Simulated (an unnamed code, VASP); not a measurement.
**Te2H4BrN2F9: VASP beside the unnamed code**

```xyz
18
Lattice="5.1630 0.0000 0.0000 0.0000 9.0830 0.0000 -1.9902 0.0000 4.8711" Properties=species:S:1:pos:R:3 pbc="T T T"
Te    1.0465    7.5494    3.5345
Te    2.1359    3.2704    1.3033
H    -0.8031    6.4491    2.3107
H     3.9216    2.3991    2.7787
H     0.5416    6.5541    1.3251
H     2.4430    1.8705    3.3366
N     0.2137    6.3140    2.2687
N     3.0246    1.9827    2.4950
F     1.8071    6.1217    4.5353
F     1.3714    1.8994    0.2541
F     2.6147    7.5875    2.4444
F     0.5465    3.2690    2.3387
F     1.2888    4.4336    0.1061
F    -0.5196    7.4222    4.6267
F     3.6365    3.2747    0.1603
F     0.3917    0.0909    2.7110
F     2.8016    4.8093    2.1682
Br    2.0931    9.0760    5.1430
```

Alike in both runs: functional PBE; k mesh 5 × 3 × 5; occupations fermi-dirac, width 0.02 eV; no spin polarisation.

The unnamed code relaxed the structure, and its values are those at the end. VASP's run is a single point on that final structure, the one shown.

|  | VASP | unnamed code |
| --- | --- | --- |
| version | VASP 6.6.1 | unnamed code |
| potentials or method | VASP PAW PBE potentials, release 64 (Te, H, N, F, Br) | plane-wave PAW, scalar-relativistic |
| plane-wave cutoff (eV) | 520 | 420 |
| valence electrons in the cell | 96 | 116 |

```csv
,VASP,unnamed code,unnamed code less VASP
gap on the k mesh at the Fermi level (eV),2.07,2.12,+0.047
pressure (GPa),3.4,3.6,+0.22
rms of the force components (eV/Å),0.022,0.005,-0.0171
```

With one functional, cell and mesh, what is left measures potentials, basis and numerics. VASP's potentials hold 96 valence electrons a cell and the unnamed code's 116, so a difference there can come from the potentials and not from the codes. The unnamed code's warnings: stress scf threshold loose.

Neither program's run includes spin-orbit coupling.

Cost of the runs:

|  | VASP | unnamed code |
| --- | --- | --- |
| wall time | not given | 14 min |
| run on | 1 core | 2 threads |
| processor | Intel Xeon 6975P-C | Arm Neoverse N1 |
| launch command | `mpirun -np 1 vasp_std > vasp.out` | `dft run input.yaml --threads 2 --pin off --max-ram 5120MiB --backend cpu --events-out ev --progress --plain --runs-dir out` |

Each run was timed once on a host shared with other jobs, which can slow it. The unnamed code's time covers its whole relaxation, of 16 steps. The unnamed code was a development build.
